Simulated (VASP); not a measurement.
Write the native input for VASP 6.6.1 that does the following.

| Quantity | Value |
| --- | --- |
| Task | relaxation of cell and atoms |
| Functional | LDA |
| Potentials or basis | VASP PAW LDA potentials, release 64 (Sr_sv, Cl) |
| Cutoff | 500 eV |
| k mesh | 6 × 6 × 6 |
| Occupations | gaussian, width 0.02 eV |
| Spin | no spin polarisation |
| Dipole correction | no |
| Further INCAR settings | ALGO = Normal; EDIFF = 1e-07; IBRION = 2; EDIFFG = -0.005; NSW = 70; ISIF = 3 |

The structure of SrCl2 lies in POSCAR:

```
SrCl2
1.0
    0.0000000000      3.5192138339      3.5192138339
    3.5192138339      0.0000000000      3.5192138339
    3.5192138339      3.5192138339      0.0000000000
Sr Cl
1 2
Direct
    0.0000000000      0.0000000000      0.0000000000
    0.2500000000      0.2500000000      0.2500000000
    0.7500000000      0.7500000000      0.7500000000
```

These files were run (other wordings do the same):

INCAR

```
SYSTEM = SrCl2
  PREC = Accurate
  ENCUT = 500
  EDIFF = 1E-7
  ISMEAR = 0
  SIGMA = 0.02
  LREAL = .False.
  LASPH = .True.
  NELM = 120
  ALGO = Normal
  ISIF = 3
  LWAVE = .False.
  LCHARG = .False.
  IBRION = 2
  NSW = 70
  EDIFFG = -0.005
  GGA_COMPAT = .False.
  NELMIN = 4
```

KPOINTS

```
Automatic mesh
0
Gamma
  6 6 6
  0 0 0
```

Potentials or basis: VASP PAW LDA potentials, release 64 (Sr_sv, Cl).

Run with:

```console
$ cat potpaw_LDA.64/Sr_sv/POTCAR potpaw_LDA.64/Cl/POTCAR > POTCAR
$ mpirun -np 1 vasp_std > vasp.out
```

It gave:

- Relaxed volume: 26.32 Å³/atom
- Relaxed cell: a = 4.816 Å, b = 4.816 Å, c = 4.816 Å, α = 60.00°, β = 60.00°, γ = 60.00°
- Space group after relaxing (to 0.1 Å): Fm-3m (No. 225)
- Energy gained by relaxing: 32.9 meV/atom
- Ionic steps: 3
- Pressure after relaxing: 0.0 GPa
- Band gap on the k mesh: 5.10 eV

It took 39 s on 1 thread of Intel(R) Xeon(R) Processor (Emerald Rapids), with other jobs on the host, peak memory 0.19 GiB.
